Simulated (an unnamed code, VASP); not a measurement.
Re in VASP and in the unnamed code

INCAR

```
SYSTEM = Re
  PREC = Accurate
  ENCUT = 520
  EDIFF = 1E-7
  ISMEAR = -1
  SIGMA = 0.05
  LREAL = .False.
  LASPH = .True.
  NELM = 80
  ALGO = Normal
  ISIF = 2
  LWAVE = .False.
  LCHARG = .True.
  GGA = PS
  LELF = .True.
  LVHAR = .True.
  NBANDS = 18
```

KPOINTS

```
Automatic mesh
0
Gamma
  15 15 15
  0 0 0
```

File POSCAR:

```
Re
1.0
    1.4254408470      0.8229786567      6.6986080885
   -1.4254408470      0.8229786567      6.6986080885
    0.0000000000     -1.6459573134      6.6986080885
Re
3
Direct
    0.0000000000      0.0000000000      0.0000000000
    0.2221738800      0.2221738800      0.2221738800
    0.7778261200      0.7778261200      0.7778261200
```

Input for the unnamed code:

```yaml
crystal:
  lattice:
    - [1.425440847, 0.8229786567, 6.6986080885]
    - [-1.425440847, 0.8229786567, 6.6986080885]
    - [0.0, -1.6459573134, 6.6986080885]
  atoms:
    - { symbol: Re, position: [0.0, 0.0, 0.0] }
    - { symbol: Re, position: [0.22217388, 0.22217388, 0.22217388] }
    - { symbol: Re, position: [0.77782612, 0.77782612, 0.77782612] }
kpoints:
  mp_grid: { grid: [15, 15, 15] }
  band_path:
    path:
      - [0.0, 0.0, 0.0]
      - [0.5, 0.5, 0.5]
      - [0.8232705819, 0.1767294181, 0.5]
      - [0.5, -0.1767294181, 0.1767294181]
      - [0.5, 0.0, 0.0]
      - [0.0, 0.0, 0.0]
      - [0.3383647091, -0.3383647091, 0.0]
      - [0.6616352909, 0.0, 0.3383647091]
      - [0.5, 0.0, 0.5]
    npoints: 5
scf:
  occupations: { method: fermi_dirac, width: 0.05 }
hamiltonian:
  xc: pbesol
  pseudopotentials: { kind: all_electron, lapw: { basis_error: 0.0005 } }
output:
  forces: true
  stress: true
  eigenvalues: true
```

Change from the starting cell: equal xx and yy strain of +3 %.

Alike in both runs: task single point; functional PBEsol; k mesh 15 × 15 × 15; occupations fermi-dirac, width 0.05 eV; no spin polarisation.

|  | VASP | unnamed code |
| --- | --- | --- |
| version | VASP 6.6.1 | unnamed code |
| potentials or method | VASP PAW PBE potentials, release 64 (Re), cutoff 520 eV | all-electron LAPW, scalar-relativistic |

|  | VASP | unnamed code | unnamed code less VASP |
| --- | --- | --- | --- |
| pressure (GPa) | -25.4 | -24.8 | +0.65 |
| traceless stress, the component that is largest in VASP (GPa) | 6.23 | 6.37 | +0.140 |
| rms of the force components (eV/Å) | 0.024 | 0.027 | +0.0033 |

VASP's potentials were made for PBE, not for PBEsol. Atom by atom the forces differ by 0.003 eV/Å (rms over components). The unnamed code ran all-electron here, and VASP with PAW potentials.

Spin-orbit coupling is off throughout.

Run times:

- unnamed code: 8.0 min of wall time on 1 thread of an Arm Neoverse V2, started by `dft run input.yaml --threads 1 --pin off --max-ram 6144MiB --backend cpu --events-out ev --progress --plain --runs-dir out`.

Each time is that of a single run on a host shared with other jobs, which can slow it. A time includes anything else that the run computed. The unnamed code was a development build.
